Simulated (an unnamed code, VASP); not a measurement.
# One calculation of Na3Zn2N, two programs

```
Na Zn N
1.0
     6.06161    0.00000    0.00000
    -3.03081    5.24951    0.00000
     0.00000    0.00000    4.90030
Na Zn N
3 2 1
Cartesian
  3.0308 0.0000 2.4501
  -1.5154 2.6248 2.4501
  1.5154 2.6248 2.4501
  0.0000 3.4997 0.0000
  3.0308 1.7498 0.0000
  0.0000 0.0000 0.0000
```

Change from the starting cell: species swapped into the LaGe2Ir3 type (P6/mmm, No. 191).

Alike in both runs: functional PBE; k mesh 6 × 6 × 6; occupations gaussian, width 0.1 eV; collinear spin.

The unnamed code relaxed the structure, and its values are those at the end. VASP's run is a single point on that final structure, the one shown.

|  | VASP | unnamed code |
| --- | --- | --- |
| version | VASP 6.6.1 | unnamed code |
| potentials or method | VASP PAW PBE potentials, release 64 (Na_pv, Zn, N) | scalar-relativistic, plane waves, PAW |
| plane-wave cutoff (eV) | 520 | 420 |
| valence electrons in the cell | 50 | 56 |

|  | VASP | unnamed code | unnamed code less VASP |
| --- | --- | --- | --- |
| gap on the k mesh at the Fermi level (eV) | none | none | - |
| pressure (GPa) | 0.0 | 0.1 | +0.01 |
| net moment per atom (μB) | 0.23 | 0.23 | 0.000 |
| size of the moment on the site where the two differ most (μB) | 1.26 | 1.87 | +0.600 |

Site moments also hang on the region over which each program counts them. A gap of «none» marks a metal or a gap that the smearing closes. VASP's potentials hold 50 valence electrons a cell and the unnamed code's 56, so a difference there can come from the potentials and not from the codes.

How long it took:

|  | unnamed code | VASP |
| --- | --- | --- |
| wall time | 221 s | not given |
| run on | 1 thread | 1 core |
| processor | Arm Neoverse V1 | Intel Xeon 8481C |
| launch command | `dft run input.yaml --threads 1 --pin off --max-ram 2560MiB --backend cpu --events-out ev --progress --plain --runs-dir out` | `mpirun -np 1 vasp_std > vasp.out` |

Each time is that of a single run on a host shared with other jobs, which can slow it. The unnamed code's time covers its whole relaxation, of 12 steps. The unnamed code was a development build. These times show the scale of the cost.
